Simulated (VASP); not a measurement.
A run of VASP 6.6.1 is set up as follows.

File INCAR:

```
PREC = Accurate
ENCUT = 520
EDIFF = 1E-7
ISMEAR = 0
SIGMA = 0.1
LREAL = F
LASPH = T
NELM = 150
ALGO = Normal
ISIF = 2
LWAVE = F
LCHARG = F
ISPIN = 2
MAGMOM = 4 4 4 4 0 0
LORBIT = 11
LMAXMIX = 4
GGA = PE
NBANDS = 35
```

File KPOINTS:

```
regular mesh
0
Gamma
  4 4 4
```

File POSCAR:

```
Fe2O
1.0
    4.2664070473      0.0000000000      0.0000000000
    0.0000000000      4.2664070473      0.0000000000
    0.0000000000      0.0000000000      4.2664070473
Fe O
4 2
Direct
    0.2500000000      0.2500000000      0.2500000000
    0.2500000000      0.7500000000      0.7500000000
    0.7500000000      0.7500000000      0.2500000000
    0.7500000000      0.2500000000      0.7500000000
    0.0000000000      0.0000000000      0.0000000000
    0.5000000000      0.5000000000      0.5000000000
```

Potentials or basis: VASP PAW PBE potentials, release 64 (Fe, O).

Command:

```console
$ cat potpaw_PBE.64/Fe/POTCAR potpaw_PBE.64/O/POTCAR > POTCAR
$ mpirun -np 1 vasp_std > vasp.out
```

(1) What does it give for the pressure?

(2) What does it give for the site moments?

(3) Estimate the net moment.

Answers

(1) 1.3 GPa.

(2) Fe +2.94; O +0.11 μB.

(3) 11.86 μB per cell.

Caveat: the k points lie up to 0.37 Å⁻¹ apart.

Time and hardware: the PBE single point behind this (6 atoms in its input) took 29 s of wall time on one MPI rank of Intel Xeon 6975P-C (Granite Rapids). The host was shared with other jobs, which can slow a run.
